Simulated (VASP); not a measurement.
Input of a VASP 6.6.1 run:

POSCAR

```
BeS
1.0
    0.0000000000      2.3172972025      2.3172972025
    2.3172972025      0.0000000000      2.3172972025
    2.3172972025      2.3172972025      0.0000000000
Be S
1 1
Direct
    0.0000000000      0.0000000000      0.0000000000
    0.5000000000      0.5000000000      0.5000000000
```

File INCAR.step1:

```
PREC     = Accurate       # precision mode
ENCUT    = 500            # plane-wave cutoff, eV
EDIFF    = 1E-8           # SCF threshold, eV
ISMEAR   = 0              # smearing method
SIGMA    = 0.01           # smearing width, eV
LREAL    = F              # projectors in reciprocal space
LASPH    = T              # aspherical terms in the spheres
NELM     = 60             # most SCF steps
ALGO     = Normal         # electronic algorithm
LWAVE    = T              # write WAVECAR
LCHARG   = F              # write CHGCAR
GGA      = CA             # functional
```

INCAR.step2

```
PREC     = Accurate       # precision mode
ENCUT    = 500            # plane-wave cutoff, eV
EDIFF    = 1E-8           # SCF threshold, eV
ISMEAR   = 0              # smearing method
SIGMA    = 0.01           # smearing width, eV
LREAL    = F              # projectors in reciprocal space
LASPH    = T              # aspherical terms in the spheres
NELM     = 1              # most SCF steps
ALGO     = Exact          # electronic algorithm
LWAVE    = T              # write WAVECAR
LCHARG   = F              # write CHGCAR
GGA      = CA             # functional
NBANDS   = 97             # bands
LOPTICS  = T              # frequency-dependent dielectric function
ISTART   = 1
```

File INCAR.step3:

```
PREC     = Accurate       # precision mode
ENCUT    = 500            # plane-wave cutoff, eV
EDIFF    = 1E-8           # SCF threshold, eV
ISMEAR   = 0              # smearing method
SIGMA    = 0.01           # smearing width, eV
LREAL    = F              # projectors in reciprocal space
LASPH    = T              # aspherical terms in the spheres
ALGO     = EVGW0          # electronic algorithm
LWAVE    = F              # write WAVECAR
LCHARG   = F              # write CHGCAR
GGA      = CA             # functional
NELMGW   = 1            
NBANDS   = 97             # bands
ENCUTGW  = 140.0          # cutoff of the response function
NOMEGA   = 96             # frequency points
PRECFOCK = Fast         
ISTART   = 1            
NBANDSGW = 12           
OMEGAMAX = 20
```

Contents of KPOINTS:

```
regular mesh
0
Gamma
  6 6 6
```

Potentials or basis: VASP PAW LDA potentials, release 64 (Be_GW, S_GW).

Launch:

```sh
$ cat potpaw_LDA.64/Be_GW/POTCAR potpaw_LDA.64/S_GW/POTCAR > POTCAR
$ cp INCAR.step1 INCAR
$ mpirun -np 1 vasp_std > vasp.out
$ cp INCAR.step2 INCAR
$ mpirun -np 1 vasp_std > vasp.out
$ cp INCAR.step3 INCAR
$ mpirun -np 1 vasp_std > vasp.out
```

(1) Estimate the quasiparticle gap.

(2) Predict the least direct quasiparticle gap.

(3) What does it give for the least direct gap of the starting levels on the mesh?

(4) Predict the band gap of the starting levels on the mesh.

Answers

(1) 1.71 eV.

(2) 5.02 eV.

(3) 4.15 eV.

(4) 0.96 eV.

Caveat: the k points lie up to 0.39 Å⁻¹ apart; bands, screening cutoff and mesh are small and nothing is extrapolated, so the quasiparticle values aren't converged; the structure was generated, so it needn't be the stable form of BeS.

The VASP run behind this (2 atoms in its input) took 2.7 min of wall time on one MPI rank of Intel Xeon 6975P-C (Granite Rapids). The host was shared, so the time is rough.
